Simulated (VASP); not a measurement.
## LaHfO: relaxation of cell and atoms with PBE

Crystal: LaHfO.

```xyz
3
Lattice="3.5419 0.0000 0.0000 -1.7710 3.0674 0.0000 0.0000 0.0000 6.2015" Properties=species:S:1:pos:R:3 pbc="T T T"
La    0.0000    0.0000    2.0630
Hf    0.0000    0.0000    5.2661
O     0.0000    0.0000    3.6796
```

The cell was generated, and may not be a known phase.

```
Program                : VASP 6.6.1
Task                   : relaxation of cell and atoms
Functional             : PBE
Potentials or basis    : VASP PAW PBE potentials, release 64 (La, Hf_pv, O)
Cutoff                 : 600 eV
k mesh                 : 6 × 6 × 3
Occupations            : gaussian, width 0.2 eV
Spin                   : no spin polarisation
Dipole correction      : no
Further INCAR settings : ALGO = Normal; EDIFF = 1e-07; IBRION = 2; EDIFFG = -0.08; NSW = 36; ISIF = 3
```

| Quantity | Value |
| --- | --- |
| Relaxed volume | 24.51 Å³/atom |
| Relaxed cell | a = 3.409 Å, b = 3.409 Å, c = 7.304 Å, α = 90.00°, β = 90.00°, γ = 120.00° |
| Space group after relaxing (to 0.1 Å) | P6mm (No. 183) |
| Pressure after relaxing | -0.1 GPa |
| Largest force after relaxing | 0.058 eV/Å |
| Band gap on the k mesh | zero (an odd number of electrons rules out a gap without spin polarisation) |

Forces in eV/Å, atoms in the order of the input:
```
La   0.000  0.000  0.058
Hf   0.000  0.000  0.001
O    0.000  0.000 -0.058
```

Stress tensor (GPa, compression positive):
```
-0.18  0.00  0.00
 0.00 -0.18  0.00
 0.00  0.00 -0.03
```

Final structure:
```yaml
crystal:
  lattice:
    - [3.40928, 0.00000, 0.00000]
    - [-1.70464, 2.95252, 0.00000]
    - [0.00000, 0.00000, 7.30382]
  atoms:
    - { symbol: La, position: [0.00000, 0.00000, 0.30552] }
    - { symbol: Hf, position: [0.00000, 0.00000, 0.86161] }
    - { symbol: O, position: [0.00000, 0.00000, 0.60807] }
```

Levels at points of the mesh, in eV from the Fermi level:
| k point | band 11 | band 12 | band 13 | band 14 | band 15 | band 16 |
| --- | --- | --- | --- | --- | --- | --- |
| (0.00, 0.00, 0.00) | -3.52 | -3.52 | -1.42 | -0.14 | 1.37 | 1.37 |
| (0.50, 0.00, 0.00) | -3.84 | -1.93 | -1.13 | -0.86 | 1.48 | 1.60 |

Run time: 13 min on 1 thread of Intel(R) Xeon(R) Processor (Emerald Rapids) (shared host), peak memory 0.23 GiB.

Caveat: a cell axis changed by over 15 % at a fixed basis, so the end point is rough; spin-orbit coupling is left out, which moves the levels of the heavy elements; the relaxation stopped at a loose force limit of 0.08 eV/Å, so its end isn't a converged minimum.
